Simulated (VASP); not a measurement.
Write the native input for VASP 6.6.1 that does the following.

| Quantity | Value |
| --- | --- |
| Task | single point |
| Functional | PBE |
| Potentials or basis | VASP PAW PBE potentials, release 64 (Si, O) |
| Cutoff | 520 eV |
| k mesh | 6 × 6 × 6 |
| Occupations | gaussian, width 0.02 eV |
| Spin | no spin polarisation |
| Dipole correction | no |
| Further INCAR settings | ALGO = Normal; EDIFF = 1e-07; NBANDS = 44 |

The structure of SiO2 lies in POSCAR:

```
SiO2
1.0
   -4.5052549926      4.5052549926      2.6365112082
    4.5052549926     -4.5052549926      2.6365112082
    4.5052549926      4.5052549926     -2.6365112082
Si O
4 8
Direct
    0.1769304070      0.1769304070      0.3538608140
    0.8230695930      0.1769304070      0.0000000000
    0.1769304070      0.8230695930      0.0000000000
    0.8230695930      0.8230695930      0.6461391860
    0.5000000000      0.5000000000      0.5000000000
    0.0000000000      0.5000000000      0.0000000000
    0.5000000000      0.0000000000      0.0000000000
    0.0000000000      0.0000000000      0.5000000000
    0.0000000000      0.2094528991      0.2094528991
    0.7905471009      0.0000000000      0.7905471009
    0.2094528991      0.0000000000      0.2094528991
    0.0000000000      0.7905471009      0.7905471009
```

These files were run (other wordings do the same):

INCAR

```
SYSTEM = SiO2
ALGO = Normal
EDIFF = 1E-7
ENCUT = 520
GGA = PE
ISIF = 2
ISMEAR = 0
LASPH = .True.
LCHARG = .False.
LREAL = .False.
LWAVE = .False.
NBANDS = 44
NELM = 80
PREC = Accurate
SIGMA = 0.02
```

KPOINTS

```
k-points
0
Gamma
  6 6 6
  0 0 0
```

Potentials or basis: VASP PAW PBE potentials, release 64 (Si, O).

Command:

```bash
$ cat potpaw_PBE.64/Si/POTCAR potpaw_PBE.64/O/POTCAR > POTCAR
$ mpirun -np 1 vasp_std > vasp.out
```

It gave:

```yaml
Pressure: 0.0 GPa
Largest_force: 0.023 eV/Å
Band_gap_on_the_k_mesh: 5.36 eV
```

Wall time 5.4 min on 1 thread of Intel(R) Xeon(R) Platinum 8488C (Sapphire Rapids), on a shared host, peak memory 0.49 GiB.
